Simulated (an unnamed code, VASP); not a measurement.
**One calculation of HfN, two programs**

INCAR

```
SYSTEM = HfN
PREC = Accurate
ENCUT = 600
EDIFF = 1E-7
ISMEAR = -1
SIGMA = 0.15
LREAL = .False.
LASPH = .True.
NELM = 120
ALGO = Normal
ISIF = 3
LWAVE = .False.
LCHARG = .False.
GGA = PE
IBRION = 2
NSW = 80
EDIFFG = -0.001
GGA_COMPAT = .False.
NELMIN = 4
```

File KPOINTS:

```
regular mesh
0
Gamma
  18 18 8
  0 0 0
```

POSCAR

```
HfN
1.0
    3.1593699058      0.0000000000      0.0000000000
   -1.5796849529      2.7360945984      0.0000000000
    0.0000000000      0.0000000000      5.4508227237
Hf N
2 2
Direct
    0.6666666667      0.3333333333      0.7500000000
    0.3333333333      0.6666666667      0.2500000000
    0.0000000000      0.0000000000      0.0000000000
    0.0000000000      0.0000000000      0.5000000000
```

Input for the unnamed code:

```yaml
crystal:
  lattice:
    - [3.1593699058, 0.0, 0.0]
    - [-1.5796849529, 2.7360945984, 0.0]
    - [0.0, 0.0, 5.4508227237]
  atoms:
    - { symbol: Hf, position: [0.6666666667, 0.3333333333, 0.75] }
    - { symbol: Hf, position: [0.3333333333, 0.6666666667, 0.25] }
    - { symbol: "N", position: [0.0, 0.0, 0.0] }
    - { symbol: "N", position: [0.0, 0.0, 0.5] }
basis:
  ecutwfc: 420
kpoints:
  mp_grid: { grid: [18, 18, 8] }
hamiltonian:
  xc: pbe
scf:
  occupations: { method: fermi_dirac, width: 0.15 }
output:
  forces: true
  stress: true
  eigenvalues: true
relax:
  adjacent_minimum: "off"
  f_tol: 0.001
  max_steps: 60
  cell: { stress_tol: 0.01 }
```

Alike in both runs: task relaxation of cell and atoms; functional PBE; k mesh 18 × 18 × 8; occupations fermi-dirac, width 0.15 eV; no spin polarisation.

|  | VASP | unnamed code |
| --- | --- | --- |
| version | VASP 6.6.1 | unnamed code |
| potentials or method | VASP PAW PBE potentials, release 64 (Hf_pv, N) | scalar-relativistic, plane waves, PAW |
| plane-wave cutoff (eV) | 600 | 420 |
| valence electrons in the cell | 30 | 62 |

The unnamed code gave:

* gap on the k mesh at the Fermi level, each at its own relaxed structure (eV): none
* relaxed volume (Å³/atom): 11.79
* relaxed length of the cell vector where the two differ most in proportion (Å): 3.158

Problem. Which values does VASP return?

Solution. gap on the k mesh at the Fermi level, each at its own relaxed structure (eV): none; relaxed volume (Å³/atom): 11.68; relaxed length of the cell vector where the two differ most in proportion (Å): 3.149.

A gap of «none» marks a metal or a gap that the smearing closes. VASP's potentials hold 30 valence electrons a cell and the unnamed code's 62, so a difference there can come from the potentials and not from the codes.

Spin-orbit coupling is off throughout.

Run times:

|  | unnamed code | VASP |
| --- | --- | --- |
| wall time | 133 s | not given |
| run on | 1 thread | 1 core |
| processor | Intel Xeon Platinum 8259CL (Skylake/Cascade Lake) | virtual AMD Turin |
| launch command | `dft run input.yaml --threads 1 --pin off --max-ram 3072MiB --backend cpu --events-out ev --progress --plain --runs-dir out` | `mpirun -np 1 vasp_std > vasp.out` |

Each run was timed once on a shared host, so it is rough. The unnamed code's time covers its whole relaxation, of 7 steps. The unnamed code was a development build.
